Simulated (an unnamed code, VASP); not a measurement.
## One calculation of KAgF2, two programs

INCAR

```
SYSTEM = KAgF2
PREC     = Accurate       ! precision mode
ENCUT    = 600            ! plane-wave cutoff, eV
EDIFF    = 1E-6           ! SCF threshold, eV
ISMEAR   = 0              ! smearing method
SIGMA    = 0.01           ! smearing width, eV
LREAL    = .FALSE.        ! projectors in reciprocal space
LASPH    = .TRUE.         ! aspherical terms in the spheres
NELM     = 120            ! most SCF steps
ALGO     = Normal         ! electronic algorithm
ISIF     = 2              ! what is computed and relaxed
LWAVE    = .FALSE.        ! write WAVECAR
LCHARG   = .FALSE.        ! write CHGCAR
GGA      = PE             ! functional
NBANDS   = 25             ! bands
GGA_COMPAT= .FALSE.
```

Contents of KPOINTS:

```
Automatic mesh
0
G
  6 6 6
  0 0 0
```

The input POSCAR:

```
KAgF2
1.0
    1.8770873779      1.0837369029      5.9616160677
   -1.8770873779      1.0837369029      5.9616160677
    0.0000000000     -2.1674738059      5.9616160677
K Ag F
1 1 2
Direct
    1.0000000000      0.0000000000      0.0000000000
    0.5000000000      0.5000000000      0.5000000000
    0.2445526157      0.2445526157      0.2445526157
    0.7554473843      0.7554473843      0.7554473843
```

Input for the unnamed code:

```yaml
crystal:
  lattice:
    - [1.8770873779, 1.0837369029, 5.9616160677]
    - [-1.8770873779, 1.0837369029, 5.9616160677]
    - [0.0, -2.1674738059, 5.9616160677]
  atoms:
    - { symbol: K, position: [1.0, 0.0, 0.0] }
    - { symbol: Ag, position: [0.5, 0.5, 0.5] }
    - { symbol: F, position: [0.2445526157, 0.2445526157, 0.2445526157] }
    - { symbol: F, position: [0.7554473843, 0.7554473843, 0.7554473843] }
kpoints:
  mp_grid: { grid: [6, 6, 6] }
hamiltonian:
  xc: pbe
scf:
  occupations: { method: fixed }
  n_extra_bands: 5
output:
  forces: true
  stress: true
  eigenvalues: true
```

Alike in both runs: task single point; functional PBE; k mesh 6 × 6 × 6; no spin polarisation.

```csv
,VASP,unnamed code
version,VASP 6.6.1,unnamed code
potentials or method,"VASP PAW PBE potentials, release 64 (K_sv, Ag, F)","plane waves, PAW"
plane-wave cutoff (eV),600,420
occupations,"gaussian, width 0.01 eV",fixed
valence electrons in the cell,34,42
```

VASP gave:

| Quantity | Value |
| --- | --- |
| gap on the k mesh at the Fermi level (eV) | 1.79 |
| pressure (GPa) | -1.3 |
| rms of the force components (eV/Å) | 0.011 |

Problem. What did the unnamed code give for the same quantities?

Solution. gap on the k mesh at the Fermi level (eV): 1.81; pressure (GPa): -1.1; rms of the force components (eV/Å): 0.004.

Atom by atom the forces differ by 0.007 eV/Å (rms over components). VASP's potentials hold 34 valence electrons a cell and the unnamed code's 42, so a difference there can come from the potentials and not from the codes.

How long it took:

|  | unnamed code | VASP |
| --- | --- | --- |
| wall time | 1.4 s | not given |
| run on | 2 threads | 1 core |
| processor | Arm Neoverse V2 | AMD EPYC 7R43 (Zen 3) |
| launch command | `dft run input.yaml --threads 2 --pin off --max-ram 2764MiB --backend cpu --events-out ev --progress --plain --runs-dir out` | `mpirun -np 1 vasp_std > vasp.out` |

Each run was timed once on a host shared with other jobs, which can slow it. A run may also have computed things that aren't shown. The unnamed code was a development build. These times show the scale of the cost.
